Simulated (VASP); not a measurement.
Wanted: the native input for a VASP 6.6.1 run.

```yaml
Task: single point
Functional: PBE
Potentials_or_basis: VASP PAW PBE potentials, release 64 (Si, O)
Cutoff: 520 eV
k_mesh: 1 × 1 × 1
Occupations: fermi-dirac, width 0.01 eV
Spin: no spin polarisation
Dipole_correction: no
Further_INCAR_settings: ALGO = Normal; EDIFF = 1e-06; NBANDS = 85
```

The structure of Si8O17 (a cell with a defect) lies in POSCAR:

```
Si8O17
1.0
    0.0000000000      5.0813926900      7.0944098900
    5.0813926900      0.0000000000      7.0944098900
    5.0813926900      5.0813926900      0.0000000000
Si O
8 17
Direct
    0.2208592068      0.2689585794      0.4621501224
    0.7715859806      0.7575020693      0.9422701002
    0.0906352852      0.6814882403      0.1138507026
    0.5346055041      0.2013908115      0.6461781647
    0.4464657268      0.8254788872      0.3738878897
    0.9117607694      0.3420054148      0.8700267550
    0.0454051206     -0.0121166481      0.2653641997
    0.5014680102      0.5079674144      0.8049807778
    0.0269098437      0.2805750196      0.6415843705
    0.6323295005      0.7476234191      0.1735649257
    0.4748407035      0.3471519696      0.7855743126
    0.9877884844      0.8490592546      0.2530737742
    0.3327436566      0.2932472644      0.5707690412
    0.9430209845      0.7685212298      0.9607727778
    0.2629165467      0.8394927773      0.3427319091
    0.6923848382      0.3780199659      0.9210430991
    0.0467798002      0.1494054713      0.0456961097
    0.5320189792      0.6506587536      0.5810283319
    0.3722079442      0.0488419566      0.3867950089
    0.8806622236      0.5503896630      0.8617449062
    0.2987796491      0.6600095819      0.9603439823
    0.6789196745      0.2305174320      0.4136738361
    0.1398287948      0.4595712136      0.2624687368
    0.6350548095      0.9626829435      0.7748943142
   -0.1140835533      0.1144120235      0.4617983288
```

The input as run:

INCAR

```
SYSTEM = Si8O17
PREC     = Accurate       ! precision mode
ENCUT    = 520            ! plane-wave cutoff, eV
EDIFF    = 1E-6           ! SCF threshold, eV
ISMEAR   = -1             ! smearing method
SIGMA    = 0.01           ! smearing width, eV
LREAL    = .FALSE.        ! projectors in reciprocal space
LASPH    = .TRUE.         ! aspherical terms in the spheres
NELM     = 120            ! most SCF steps
ALGO     = Normal         ! electronic algorithm
ISIF     = 2              ! what is computed and relaxed
LWAVE    = .FALSE.        ! write WAVECAR
LCHARG   = .FALSE.        ! write CHGCAR
GGA      = PE             ! functional
NBANDS   = 85             ! bands
GGA_COMPAT= .FALSE.
```

KPOINTS

```
regular mesh
0
G
  1 1 1
  0 0 0
```

Potentials or basis: VASP PAW PBE potentials, release 64 (Si, O).

Launch:

```console
$ cat potpaw_PBE.64/Si/POTCAR potpaw_PBE.64/O/POTCAR > POTCAR
$ mpirun -np 1 vasp_gam > vasp.out
```

Results of the run:

```json
{"Pressure": "1.1 GPa", "Largest force": "0.188 eV/Å"}
```

Caveat: the k points lie up to 0.98 Å⁻¹ apart.

Wall time 2.2 min on 1 thread of Intel Xeon 8259CL, with other jobs on the host, peak memory 0.54 GiB.
